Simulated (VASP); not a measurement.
# Si (P6_3/mmc) in VASP: notebook

The runs below take Si through single point, with r2SCAN.

Program: VASP 6.6.1. These are calculated values, not measurements. Logs are shortened: lines on timing, memory, paths and dates and some standing lists are left out, and cuts for length are marked.

**1. The cell of the first run**

The structure is hexagonal, space group P6_3/mmc (No. 194). The conventional cell has a = 3.985 Å, b = 3.985 Å, c = 6.849 Å, α = 90.00°, β = 90.00°, γ = 120.00°. Si (site symmetry 3m) has 4 Si at 2.46 to 2.56 Å within 3.2 Å.

This isn't the form of Si at room conditions, which is diamond.

**2. Single point, r2SCAN (strain +0.040 along x and y, +0.080 along z)**

Input file POSCAR:

```
Si
1.0
    3.9851846937      0.0000000000      0.0000000000
   -1.9925923469      3.4512711835      0.0000000000
    0.0000000000      0.0000000000      6.8491655192
Si
4
Direct
    0.3333333333      0.6666666667      0.0630908785
    0.6666666667      0.3333333333      0.5630908785
    0.3333333333      0.6666666667      0.4369091215
    0.6666666667      0.3333333333      0.9369091215
```

Input file INCAR.step1:

```
SYSTEM = Si
  PREC = Accurate
  ENCUT = 520
  ISMEAR = 0
  SIGMA = 0.05
  LREAL = .FALSE.
  LASPH = .TRUE.
  NELM = 100
  NBANDS = 16
  GGA = PE
  ALGO = Normal
  EDIFF = 1E-4
  LWAVE = .TRUE.
  LCHARG = .FALSE.
```

Input file INCAR.step2:

```
SYSTEM = Si
  PREC = Accurate
  ENCUT = 520
  EDIFF = 1E-6
  ISMEAR = 0
  SIGMA = 0.05
  LREAL = .FALSE.
  LASPH = .TRUE.
  NELM = 100
  ALGO = Normal
  ISIF = 2
  LWAVE = .FALSE.
  LCHARG = .TRUE.
  METAGGA = R2SCAN
  LMIXTAU = .TRUE.
  LELF = .TRUE.
  LVHAR = .TRUE.
  NBANDS = 16
  ISTART = 1
```

Input file KPOINTS:

```
regular mesh
0
G
  12 12 4
  0 0 0
```

Potentials or basis: VASP PAW PBE potentials, release 64 (Si).

Started as:

```bash
$ cat potpaw_PBE.64/Si/POTCAR > POTCAR
$ cp INCAR.step1 INCAR
$ mpirun -np 1 vasp_std > vasp.out
$ cp INCAR.step2 INCAR
$ mpirun -np 1 vasp_std > vasp.out
```

OUTCAR:

```text
SYSTEM = Si
   PREC = Accurate
   ENCUT = 520
   EDIFF = 1E-6
   ISMEAR = 0
   LREAL = .FALSE.
   LASPH = .TRUE.
   NELM = 100
   ISIF = 2
   METAGGA = R2SCAN
   ISTART = 1

 ion  position               nearest neighbor table
   1  0.333  0.667  0.063-   4 2.46   4 2.46   4 2.46   3 2.56
   2  0.667  0.333  0.563-   3 2.46   3 2.46   3 2.46   4 2.56
   3  0.333  0.667  0.437-   2 2.46   2 2.46   2 2.46   1 2.56
   4  0.667  0.333  0.937-   1 2.46   1 2.46   1 2.46   2 2.56

  LATTYP: Found a hexagonal cell.
 ALAT       =     3.9851846937
 C/A-ratio  =     1.7186569872

  Lattice vectors:

 A1 = (   3.9851846937,   0.0000000000,   0.0000000000)
 A2 = (  -1.9925923469,   3.4512711835,   0.0000000000)
 A3 = (   0.0000000000,   0.0000000000,   6.8491655192)

Analysis of symmetry for initial positions (statically):
=====================================================================
 Subroutine PRICEL returns:
 Original cell was already a primitive cell.

 Routine SETGRP: Setting up the symmetry group for a
 hexagonal supercell.

 Subroutine GETGRP returns: Found 24 space group operations
 (whereof 12 operations were pure point group operations)
 out of a pool of 24 trial point group operations.

The static configuration has the point symmetry D_3d.
 The point group associated with its full space group is D_6h.

Analysis of symmetry for dynamics (positions and initial velocities):
=====================================================================
 Subroutine PRICEL returns:
 Original cell was already a primitive cell.

 Routine SETGRP: Setting up the symmetry group for a
 hexagonal supercell.

 Subroutine GETGRP returns: Found 24 space group operations
 (whereof 12 operations were pure point group operations)
 out of a pool of 24 trial point group operations.

The dynamic configuration has the point symmetry D_3d.
 The point group associated with its full space group is D_6h.

 Subroutine INISYM returns: Found 24 space group operations
 (whereof 12 operations are pure point group operations),
 and found     1 'primitive' translations

----------------------------------------------------------------------------------------

                                     Primitive cell

  volume of cell :      94.2031

  direct lattice vectors                    reciprocal lattice vectors
     3.985184694  0.000000000  0.000000000     0.250929399  0.144874156  0.000000000
    -1.992592347  3.451271183  0.000000000     0.000000000  0.289748312  0.000000000
     0.000000000  0.000000000  6.849165519     0.000000000  0.000000000  0.146003188

  length of vectors
     3.985184694  3.985184694  6.849165519     0.289748312  0.289748312  0.146003188

  position of ions in fractional coordinates (direct lattice)
     0.333333333  0.666666667  0.063090878
     0.666666667  0.333333333  0.563090878
     0.333333333  0.666666667  0.436909122
     0.666666667  0.333333333  0.936909122

  ion indices of the primitive-cell ions
   primitive index   ion index
                 1           1
                 2           2
                 3           3
                 4           4

----------------------------------------------------------------------------------------

 KPOINTS: regular mesh

Automatic generation of k-mesh.
 Grid dimensions read from file:
 generate k-points for:   12   12    4

 Generating k-lattice:

  Cartesian coordinates                     Fractional coordinates (reciprocal lattice)
     0.020910783  0.012072846  0.000000000     0.083333333 -0.000000000  0.000000000
     0.000000000  0.024145693  0.000000000     0.000000000  0.083333333  0.000000000
     0.000000000  0.000000000  0.036500797     0.000000000  0.000000000  0.250000000

  Length of vectors
     0.024145693  0.024145693  0.036500797

  Shift w.r.t. Gamma in fractional coordinates (k-lattice)
     0.000000000  0.000000000  0.000000000

 Subroutine IBZKPT returns following result:
 ===========================================

 Found     57 irreducible k-points:

 Following reciprocal coordinates:
            Coordinates               Weight
  0.000000  0.000000  0.000000      1.000000
  0.083333  0.000000  0.000000      6.000000
  0.166667  0.000000  0.000000      6.000000
  0.250000 -0.000000  0.000000      6.000000
  0.333333 -0.000000  0.000000      6.000000
  0.416667  0.000000  0.000000      6.000000
[... 16 lines left out ...]
  0.250000 -0.000000  0.250000     12.000000
  0.333333 -0.000000  0.250000     12.000000
 [... further k-points ...]
   k-points           NKPTS =     57   k-points in BZ     NKDIM =     57   number of bands    NBANDS=     16
   number of dos      NEDOS =    301   number of ions     NIONS =      4
   total plane-waves  NPLWV =  48600
   dimension x,y,z NGX =    30 NGY =   30 NGZ =   54
   dimension x,y,z NGXF=    60 NGYF=   60 NGZF=  108
   ions per type =               4
   NGX,Y,Z   is equivalent  to a cutoff of  12.51, 12.51, 13.11 a.u.
   NGXF,Y,Z  is equivalent  to a cutoff of  25.03, 25.03, 26.21 a.u.
 SYSTEM =  Si
   PREC   = accura    normal or accurate (medium, high low for compatibility)
   ISTART =      1    job   : 0-new  1-cont  2-samecut
   ICHARG =      0    charge: 1-file 2-atom 10-const
   ISPIN  =      1    spin polarized calculation?
   LNONCOLLINEAR =      F non collinear calculations
   LSORBIT =      F    spin-orbit coupling
   LASPH  =      T    aspherical Exc in radial PAW
   ENCUT  =  520.0 eV  38.22 Ry    6.18 a.u.   7.41  7.41 12.73*2*pi/ulx,y,z
   NELM   =    100;   NELMIN=  2; NELMDL=  0     # of ELM steps
   EDIFF  = 0.1E-05   stopping-criterion for ELM
   LREAL  =      F    real-space projection
   EDIFFG = 0.1E-04   stopping-criterion for IOM
   NSW    =      0    number of steps for IOM
   IBRION =     -1    ionic relax: 0-MD 1-quasi-New 2-CG
   NFREE  =      0    steps in history (QN), initial steepest desc. (CG)
   ISIF   =      2    stress and relaxation
   ISYM   =      2    0-nonsym 1-usesym 2-fastsym
   POTIM  = 0.5000    time-step for ionic-motion
   TEBEG  =    0.0;   TEEND  =   0.0 temperature during run
   PSTRESS=    0.0 pullay stress
   NELECT =      16.0000    total number of electrons
   NUPDOWN=      -1.0000    fix difference up-down
   EMIN   =  10.00;   EMAX   =-10.00  energy-range for DOS
   EFERMI =   0.00;   METHOD = LEGACY
   ISMEAR =     0;   SIGMA  =   0.05  broadening in eV -4-tet -1-fermi 0-gaus
   EFERMI_NEDOS =   21; number of points for ismear=-14 and -15
   IALGO  =     38    algorithm
   IMIX   =      4    mixing-type and parameters
     AMIX     =   0.40;   BMIX     =  1.00
     AMIX_MAG =   1.60;   BMIX_MAG =  1.00
  volume/ion in A,a.u.               =      23.55       158.93
  Fermi-wavevector in a.u.,A,eV,Ry     =   0.906622  1.713268 11.183501  0.821964
  Thomas-Fermi vector in A             =   2.030332
   LORBIT       =      0    0 simple, 1 ext, 2 COOP (PROOUT), +10 PAW based schemes
   METAGGA = R2SCAN    functional components
   LHFCALC =     F    Hartree Fock is set to
   AEXX    =    0.0000 exact exchange contribution
   IVDW    =     0    specifies the selected vdW correction
   LEPSILON=     F    determine dielectric tensor
   LRPA    =     F    only Hartree local field effects (RPA)
 non-spin polarized calculation
 Gauss-broadening in eV      SIGMA  =   0.05
  energy-cutoff  :      520.00
  volume of cell :       94.20
 maximum number of plane-waves:      2571
 NGX is ok and might be reduce to    30

 number of electron      15.9999999 magnetization

 Free energy of the ion-electron system (eV)
  ---------------------------------------------------
  ext. energy  EPLUGINS =         0.00000000
  ---------------------------------------------------
  free energy    TOTEN  =       -34.46746919 eV

  energy without entropy =      -34.46746919  energy(sigma->0) =      -34.46746919

 E-fermi :   4.6273     XC(G=0):  -9.2188

 val. band max:        4.3954129008   @ k =   0.0000   0.0000   0.0000
 cond. band min:       5.3553051314   @ k =   0.3333  -0.0000   0.2500
 fundamental gap:      0.9598922305
 Fermi energy:         4.6272639363

 k-point     1 :       0.0000    0.0000    0.0000
  band No.  band energies     occupation
      1      -7.2640      2.00000
      2      -5.4718      2.00000
      3      -2.2834      2.00000
      4       3.2044      2.00000
      5       3.2044      2.00000
      6       4.0730      2.00000
[... 8 lines left out ...]
     15       8.6627      0.00000
     16      11.0019      0.00000

 k-point     2 :       0.0833    0.0000    0.0000
  band No.  band energies     occupation
      1      -7.1868      2.00000
      2      -5.3923      2.00000
      3      -2.2530      2.00000
      4       2.5571      2.00000
      5       3.0504      2.00000
      6       3.6822      2.00000
[... 8 lines left out ...]
     15       8.9559      0.00000
     16      10.5005      0.00000

 k-point     3 :       0.1667    0.0000    0.0000
  band No.  band energies     occupation
      1      -6.9574      2.00000
      2      -5.1556      2.00000
      3      -2.1940      2.00000
      4       1.4556      2.00000
      5       2.4215      2.00000
      6       2.7022      2.00000
[... 8 lines left out ...]
     15       9.7256      0.00000
     16       9.7304      0.00000

 k-point     4 :       0.2500   -0.0000    0.0000
  band No.  band energies     occupation
      1      -6.5839      2.00000
      2      -4.7684      2.00000
      3      -2.2379      2.00000
      4       0.5364      2.00000
      5       1.1267      2.00000
      6       2.3286      2.00000
[... 8 lines left out ...]
     15      10.8070      0.00000
     16      11.1386      0.00000

 k-point     5 :       0.3333   -0.0000    0.0000
  band No.  band energies     occupation
      1      -6.0874      2.00000
      2      -4.2492      2.00000
      3      -2.6108      2.00000
      4      -0.0744      2.00000
      5       0.1312      2.00000
      6       2.0237      2.00000
[... 8 lines left out ...]
     15      10.9475      0.00000
     16      11.6689      0.00000

 k-point     6 :       0.4167    0.0000    0.0000
  band No.  band energies     occupation
      1      -5.5353      2.00000
      2      -3.6620      2.00000
      3      -3.2435      2.00000
      4      -1.0809      2.00000
      5       0.2001      2.00000
      6       1.8294      2.00000
[... 8 lines left out ...]
     15      10.9140      0.00000
     16      12.7327      0.00000
[... 267 lines left out ...]
 k-point    21 :       0.0833    0.0000    0.2500
  band No.  band energies     occupation
      1      -7.0165      2.00000
      2      -5.8305      2.00000
      3      -1.4756      2.00000
      4       2.2448      2.00000
      5       2.7043      2.00000
      6       3.1810      2.00000
[... 8 lines left out ...]
     15       8.6261      0.00000
     16      11.0727      0.00000

 k-point    22 :       0.1667    0.0000    0.2500
  band No.  band energies     occupation
      1      -6.7875      2.00000
      2      -5.6001      2.00000
      3      -1.4445      2.00000
      4       1.6187      2.00000
      5       1.6996      2.00000
      6       2.8357      2.00000
[... 8 lines left out ...]
     15       9.3906      0.00000
     16      10.4053      0.00000

 k-point    23 :       0.2500   -0.0000    0.2500
  band No.  band energies     occupation
      1      -6.4150      2.00000
      2      -5.2263      2.00000
      3      -1.5838      2.00000
      4       0.6030      2.00000
      5       0.8326      2.00000
      6       2.4642      2.00000
[... 8 lines left out ...]
     15      10.3640      0.00000
     16      10.6465      0.00000

 k-point    24 :       0.3333   -0.0000    0.2500
  band No.  band energies     occupation
      1      -5.9209      2.00000
      2      -4.7369      2.00000
      3      -2.1108      2.00000
      4      -0.5106      2.00000
      5       0.5919      2.00000
      6       2.1606      2.00000
[... 8 lines left out ...]
     15      11.3297      0.00000
     16      11.8436      0.00000

 [... further k-points ...]

------------------------ aborting loop because EDIFF is reached ----------------------------------------

  FORCE on cell =-STRESS in cart. coord.  units (eV):
  Direction    XX          YY          ZZ          XY          YZ          ZX
  --------------------------------------------------------------------------------------
  -------------------------------------------------------------------------------------
  Total       -5.2467154     -5.2467154     -8.5079968      0.0000000     -0.0000000      0.0000000
  in kB      -89.2345202    -89.2345202   -144.7013887      0.0000000     -0.0000000      0.0000000
  external PRESSURE =    -107.7234764 kB  Pullay stress =       0.0000000 kB

 VOLUME and BASIS-vectors are now :
 -----------------------------------------------------------------------------
  energy-cutoff  :      520.00
  volume of cell :       94.20
      direct lattice vectors                 reciprocal lattice vectors
     3.985184694  0.000000000  0.000000000     0.250929399  0.144874156  0.000000000
    -1.992592347  3.451271183  0.000000000     0.000000000  0.289748312  0.000000000
     0.000000000  0.000000000  6.849165519     0.000000000  0.000000000  0.146003188

 POSITION                                       TOTAL-FORCE (eV/Angst)
 -----------------------------------------------------------------------------------
     -0.00000      2.30085      0.43212         0.000000     -0.000000      0.047264
      1.99259      1.15042      3.85670        -0.000000      0.000000      0.047264
     -0.00000      2.30085      2.99246        -0.000000     -0.000000     -0.047264
      1.99259      1.15042      6.41705         0.000000      0.000000     -0.047264
 -----------------------------------------------------------------------------------
    total drift:                               -0.000000      0.000000     -0.000000

  FREE ENERGIE OF THE ION-ELECTRON SYSTEM (eV)
  ---------------------------------------------------
  free  energy   TOTEN  =       -34.4674691923 eV

  energy  without entropy=      -34.4674691923  energy(sigma->0) =      -34.46746919
```

It took 3.7 min on 1 thread of Intel Xeon Platinum 8488C (Sapphire Rapids), shared host; peak memory 0.24 GiB.

Results:

| Item | Value |
| --- | --- |
| Free energy | -34.4675 eV |
| Pressure | -10.8 GPa |
| Largest force | 0.047 eV/Å |
| Band gap on the k mesh | 0.96 eV (least direct gap 1.30 eV) |

Forces on the atoms (eV/Å):
```
Si   0.000  0.000  0.047
Si   0.000  0.000  0.047
Si   0.000  0.000 -0.047
Si   0.000  0.000 -0.047
```

Levels at points of the mesh, in eV from the valence-band top:
```csv
k point,band 4,band 5,band 6,band 7,band 8,band 9,band 10,band 11,band 12,band 13
"(0.00, 0.00, 0.00)",-1.19,-1.19,-0.32,0.00,0.00,1.30,1.41,2.43,2.43,2.92
"(0.50, 0.00, 0.00)",-5.97,-4.07,-2.63,-2.48,-1.38,1.04,2.27,3.28,3.61,3.76
"(0.00, 0.00, 0.50)",-4.18,-0.71,-0.71,-0.71,-0.71,1.94,1.94,3.30,3.30,3.30
"(0.50, 0.00, 0.50)",-6.96,-2.33,-2.33,-2.11,-2.11,1.04,1.04,2.09,2.09,5.71
```

Caveat: the cell differs from its parent crystal (strain +0.040 along x and y, +0.080 along z); the stress differs along the axes, from -14 to -9 GPa; the PAW data sets were made with another functional, which shifts forces and pressure a little.

(Continued in part 2 of 2.)
